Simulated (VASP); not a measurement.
Set up this calculation in VASP 6.6.1, as the native input.

```
Task                   : single point
Functional             : PBE
Dispersion             : D3(BJ)
Potentials or basis    : VASP PAW PBE potentials, release 64 (In_d, Sb)
Cutoff                 : 400 eV
k mesh                 : 6 × 6 × 1
Occupations            : gaussian, width 0.05 eV
Spin                   : no spin polarisation
Dipole correction      : yes
Further INCAR settings : ALGO = Normal; EDIFF = 1e-06; NBANDS = 26; NELMDL = -8
```

The structure of InSb lies in POSCAR:

```
InSb
1.0
    4.6453220953      0.0000000000      0.0000000000
   -2.3226610477      4.0229669433      0.0000000000
    0.0000000000      0.0000000000     19.0491157136
In Sb
2 2
Direct
    0.3333333333      0.6666666667      0.2768925307
    0.1111111111      1.4444444444      0.5170379487
    0.6666666667      0.3333333333      0.2362314381
    0.4444444444      1.1111111111      0.4763768562
```

This cell differs from its parent crystal: layers slid over each other.

These files were run (other wordings do the same):

INCAR

```
PREC = Accurate
ENCUT = 400
EDIFF = 1E-6
ISMEAR = 0
SIGMA = 0.05
LREAL = F
LASPH = T
NELM = 120
ALGO = Normal
ISIF = 2
LWAVE = F
LCHARG = F
LDIPOL = T
IDIPOL = 3
DIPOL = 0.5 0.5 0.377
GGA = PE
IVDW = 12
NBANDS = 26
GGA_COMPAT = F
NELMDL = -8
```

KPOINTS

```
regular mesh
0
Gamma
  6 6 1
```

Potentials or basis: VASP PAW PBE potentials, release 64 (In_d, Sb).

Command:

```sh
$ cat potpaw_PBE.64/In_d/POTCAR potpaw_PBE.64/Sb/POTCAR > POTCAR
$ mpirun -np 1 vasp_std > vasp.out
```

It gave:

```json
{"Largest force": "0.218 eV/Å", "Band gap on the k mesh": "0.18 eV (least direct gap 0.20 eV)", "Dispersion energy per atom": "-0.195 eV"}
```

Caveat: the cell differs from its parent crystal (layers slid over each other); spin-orbit coupling is left out, which moves the levels of the heavy elements.

Wall time 2 min on 1 thread of AMD EPYC 9R45 96-Core Processor (Zen 5), with other jobs on the host, peak memory 0.36 GiB.
